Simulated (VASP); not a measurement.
# Si (Fd-3m) in VASP: further runs

The runs below take Si through density of states, electric field gradients, with PBE.

Everything below comes from runs of VASP 6.6.1. Logs are shortened: lines on timing, memory, paths and dates and some standing lists are left out, and cuts for length are marked.

### 1 The cell of the first run

Symmetry: Fd-3m, No. 227, cubic system. The conventional cell has a = 5.470 Å, b = 5.470 Å, c = 5.470 Å, α = 90.00°, β = 90.00°, γ = 90.00°. Si (site symmetry -43m) has 4 Si at 2.37 Å within 3.1 Å.

### 2 Density of states, PBE

POSCAR reads:

```
Si
1.0
    0.0000000000      2.7349159653      2.7349159653
    2.7349159653      0.0000000000      2.7349159653
    2.7349159653      2.7349159653      0.0000000000
Si
2
Direct
    0.0000000000      0.0000000000      0.0000000000
    0.2500000000      0.2500000000      0.2500000000
```

INCAR.step1 reads:

```
PREC = Accurate
ENCUT = 520
EDIFF = 1E-6
ISMEAR = -1
SIGMA = 0.05
LREAL = False
LASPH = True
NELM = 80
ALGO = Normal
ISIF = 2
LWAVE = False
LCHARG = True
GGA = PE
NBANDS = 11
```

KPOINTS.step1 reads:

```
regular mesh
0
Gamma
  13 13 13
```

INCAR.step2 reads:

```
PREC = Accurate
ENCUT = 520
EDIFF = 1E-6
ISMEAR = -5
SIGMA = 0.05
LREAL = False
LASPH = True
NELM = 80
ALGO = Normal
ISIF = 2
LWAVE = False
LCHARG = False
GGA = PE
LORBIT = 11
NEDOS = 2001
ICHARG = 11
```

KPOINTS.step2 reads:

```
regular mesh
0
Gamma
  20 20 20
```

Potentials or basis: VASP PAW PBE potentials, release 64 (Si).

Launch:

```
$ cat potpaw_PBE.64/Si/POTCAR > POTCAR
$ cp INCAR.step1 INCAR
$ cp KPOINTS.step1 KPOINTS
$ mpirun -np 1 vasp_std > vasp.out
$ cp INCAR.step2 INCAR
$ cp KPOINTS.step2 KPOINTS
$ mpirun -np 1 vasp_std > vasp.out
```

OUTCAR:

```text
PREC = Accurate
   ENCUT = 520
   EDIFF = 1E-6
   ISMEAR = -5
   LREAL = False
   LASPH = True
   NELM = 80
   ISIF = 2
   GGA = PE
   LORBIT = 11
   ICHARG = 11

 ion  position               nearest neighbor table
   1  0.000  0.000  0.000-   2 2.37   2 2.37   2 2.37   2 2.37
   2  0.250  0.250  0.250-   1 2.37   1 2.37   1 2.37   1 2.37

  LATTYP: Found a face centered cubic cell.
 ALAT       =     5.4698319306

  Lattice vectors:

 A1 = (   0.0000000000,   2.7349159653,   2.7349159653)
 A2 = (   2.7349159653,   0.0000000000,   2.7349159653)
 A3 = (   2.7349159653,   2.7349159653,   0.0000000000)

Analysis of symmetry for initial positions (statically):
=====================================================================
 Subroutine PRICEL returns:
 Original cell was already a primitive cell.

 Routine SETGRP: Setting up the symmetry group for a
 face centered cubic supercell.

 Subroutine GETGRP returns: Found 48 space group operations
 (whereof 24 operations were pure point group operations)
 out of a pool of 48 trial point group operations.

The static configuration has the point symmetry T_d .
 The point group associated with its full space group is O_h .

Analysis of symmetry for dynamics (positions and initial velocities):
=====================================================================
 Subroutine PRICEL returns:
 Original cell was already a primitive cell.

 Routine SETGRP: Setting up the symmetry group for a
 face centered cubic supercell.

 Subroutine GETGRP returns: Found 48 space group operations
 (whereof 24 operations were pure point group operations)
 out of a pool of 48 trial point group operations.

The dynamic configuration has the point symmetry T_d .
 The point group associated with its full space group is O_h .

 Subroutine INISYM returns: Found 48 space group operations
 (whereof 24 operations are pure point group operations),
 and found     1 'primitive' translations

----------------------------------------------------------------------------------------

                                     Primitive cell

  volume of cell :      40.9131

  direct lattice vectors                    reciprocal lattice vectors
     0.000000000  2.734915965  2.734915965    -0.182820974  0.182820974  0.182820974
     2.734915965  0.000000000  2.734915965     0.182820974 -0.182820974  0.182820974
[... 92 lines left out ...]
   NFREE  =      0    steps in history (QN), initial steepest desc. (CG)
   ISIF   =      2    stress and relaxation
   ISYM   =      2    0-nonsym 1-usesym 2-fastsym
   POTIM  = 0.5000    time-step for ionic-motion
   TEBEG  =    0.0;   TEEND  =   0.0 temperature during run
   PSTRESS=    0.0 pullay stress
   NELECT =       8.0000    total number of electrons
   NUPDOWN=      -1.0000    fix difference up-down
   EMIN   =  10.00;   EMAX   =-10.00  energy-range for DOS
   EFERMI =   0.00;   METHOD = LEGACY
   ISMEAR =    -5;   SIGMA  =   0.05  broadening in eV -4-tet -1-fermi 0-gaus
   EFERMI_NEDOS =   21; number of points for ismear=-14 and -15
   IALGO  =     38    algorithm
   IMIX   =      4    mixing-type and parameters
     AMIX     =   0.40;   BMIX     =  1.00
     AMIX_MAG =   1.60;   BMIX_MAG =  1.00
  volume/ion in A,a.u.               =      20.46       138.05
  Fermi-wavevector in a.u.,A,eV,Ry     =   0.950205  1.795628 12.284569  0.902890
  Thomas-Fermi vector in A             =   2.078560
   LORBIT       =     11    0 simple, 1 ext, 2 COOP (PROOUT), +10 PAW based schemes
   GGA     = PE    functional components
   LHFCALC =     F    Hartree Fock is set to
   AEXX    =    0.0000 exact exchange contribution
   IVDW    =     0    specifies the selected vdW correction
   LEPSILON=     F    determine dielectric tensor
   LRPA    =     F    only Hartree local field effects (RPA)
 non-spin polarized calculation
 Fermi weights with tetrahedron method with Bloechl corrections
  energy-cutoff  :      520.00
  volume of cell :       40.91
 maximum number of plane-waves:      1124
 NGX is ok and might be reduce to    30

 number of electron       8.0000001 magnetization

 Free energy of the ion-electron system (eV)
  ---------------------------------------------------
  ext. energy  EPLUGINS =         0.00000000
  ---------------------------------------------------
  free energy    TOTEN  =       -10.84993054 eV

  energy without entropy =      -10.84993054  energy(sigma->0) =      -10.84993054

 E-fermi :   5.6154     XC(G=0):  -9.3250

 val. band max:        5.6098166177   @ k =   0.0000   0.0000   0.0000
 cond. band min:       6.2288934910   @ k =   0.4000   0.4000   0.0000
 fundamental gap:      0.6190768733
 Fermi energy:         5.6153702305

 k-point     1 :       0.0000    0.0000    0.0000
  band No.  band energies     occupation
      1      -6.2007      2.00000
      2       5.6098      2.00000
      3       5.6098      2.00000
      4       5.6098      2.00000
      5       8.1666      0.00000
      6       8.1666      0.00000
      7       8.1666      0.00000
      8       8.7368      0.00000
[... 243 lines left out ...]
 k-point    24 :      -0.3500    0.0500    0.0000
  band No.  band energies     occupation
      1      -4.5763      2.00000
      2      -0.1325      2.00000
      3       4.1980      2.00000
      4       4.6277      2.00000
      5       7.4455      0.00000
      6       9.0550      0.00000
      7       9.1544      0.00000
      8      13.2737      0.00000

 [... further k-points ...]
[... 5 lines left out ...]
  --------------------------------------------------------------------------------------
  -------------------------------------------------------------------------------------
  Total       -0.0156005     -0.0156005     -0.0156005      0.0000000      0.0000000      0.0000000
  in kB       -0.6109232     -0.6109232     -0.6109232      0.0000000      0.0000000      0.0000000
  external PRESSURE =      -0.6109232 kB  Pullay stress =       0.0000000 kB

 VOLUME and BASIS-vectors are now :
 -----------------------------------------------------------------------------
  energy-cutoff  :      520.00
  volume of cell :       40.91
      direct lattice vectors                 reciprocal lattice vectors
     0.000000000  2.734915965  2.734915965    -0.182820974  0.182820974  0.182820974
     2.734915965  0.000000000  2.734915965     0.182820974 -0.182820974  0.182820974
     2.734915965  2.734915965  0.000000000     0.182820974  0.182820974 -0.182820974

 POSITION                                       TOTAL-FORCE (eV/Angst)
 -----------------------------------------------------------------------------------
      0.00000      0.00000      0.00000        -0.000000     -0.000000     -0.000000
      1.36746      1.36746      1.36746         0.000000      0.000000      0.000000
 -----------------------------------------------------------------------------------
    total drift:                               -0.000000     -0.000000      0.000000

  FREE ENERGIE OF THE ION-ELECTRON SYSTEM (eV)
  ---------------------------------------------------
  free  energy   TOTEN  =       -10.8499305385 eV

  energy  without entropy=      -10.8499305385  energy(sigma->0) =      -10.84993054

 total charge

# of ion       s       p       d       tot
------------------------------------------
    1        0.751   0.927   0.000   1.678
    2        0.751   0.927   0.000   1.678
--------------------------------------------------
tot          1.502   1.855   0.000   3.357
```

OUTCAR.step1:

```text
PREC = Accurate
   ENCUT = 520
   EDIFF = 1E-6
   ISMEAR = -1
   LREAL = False
[... 560 lines left out ...]
      0.00000      0.00000      0.00000         0.000000      0.000000      0.000000
      1.36746      1.36746      1.36746        -0.000000     -0.000000     -0.000000
 -----------------------------------------------------------------------------------
    total drift:                               -0.000000     -0.000000     -0.000000

  FREE ENERGIE OF THE ION-ELECTRON SYSTEM (eV)
  ---------------------------------------------------
  free  energy   TOTEN  =       -10.8498608680 eV

  energy  without entropy=      -10.8498498428  energy(sigma->0) =      -10.84985536
```

Wall time 60 s (1 thread of AMD EPYC 7R43 (Zen 3), shared host); peak memory 0.17 GiB.

What came out:

```
Valence electrons inside the program's atomic spheres : Si 1.68
```

[end of part 1 of 2]
